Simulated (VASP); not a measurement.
Here is a VASP 6.6.1 calculation.

INCAR

```
PREC = Accurate
ENCUT = 520
EDIFF = 1E-7
ISMEAR = -1
SIGMA = 0.02
LREAL = False
LASPH = True
NELM = 100
ALGO = Normal
ISIF = 2
LWAVE = False
LCHARG = False
GGA = PE
NBANDS = 23
```

Contents of KPOINTS:

```
Automatic mesh
0
Gamma
  8 8 8
```

Contents of POSCAR:

```
TlSbO2
1.0
    1.7899640871      1.0334362475      6.6390450260
   -1.7899640871      1.0334362475      6.6390450260
    0.0000000000     -2.0668724950      6.6390450260
Tl Sb O
1 1 2
Direct
    1.0000000000      0.0000000000      0.0000000000
    0.5000000000      0.5000000000      0.5000000000
    0.2271168170      0.2271168170      0.2271168170
    0.7728831830      0.7728831830      0.7728831830
```

Potentials or basis: VASP PAW PBE potentials, release 64 (Tl_d, Sb, O).

Run with:

```sh
$ cat potpaw_PBE.64/Tl_d/POTCAR potpaw_PBE.64/Sb/POTCAR potpaw_PBE.64/O/POTCAR > POTCAR
$ mpirun -np 1 vasp_std > vasp.out
```

Problem. Predict the largest force.

Solution. 0.154 eV/Å.

Problem. Estimate the band gap on the k mesh.

Solution. Zero (bands 15 and 16 overlap by 0.02 eV).

Problem. Estimate the pressure.

Solution. -2.8 GPa.

Forces on the atoms (eV/Å):
```
Tl   0.000  0.000  0.000
Sb   0.000  0.000  0.000
O    0.000  0.000 -0.154
O    0.000  0.000  0.154
```

Caveat: spin-orbit coupling is left out, which moves the levels of the heavy elements.

The PBE single point behind this (4 atoms in its input) took 3 min (wall time) on one MPI rank of Intel Xeon 6975P-C (Granite Rapids). The host was shared with other jobs.
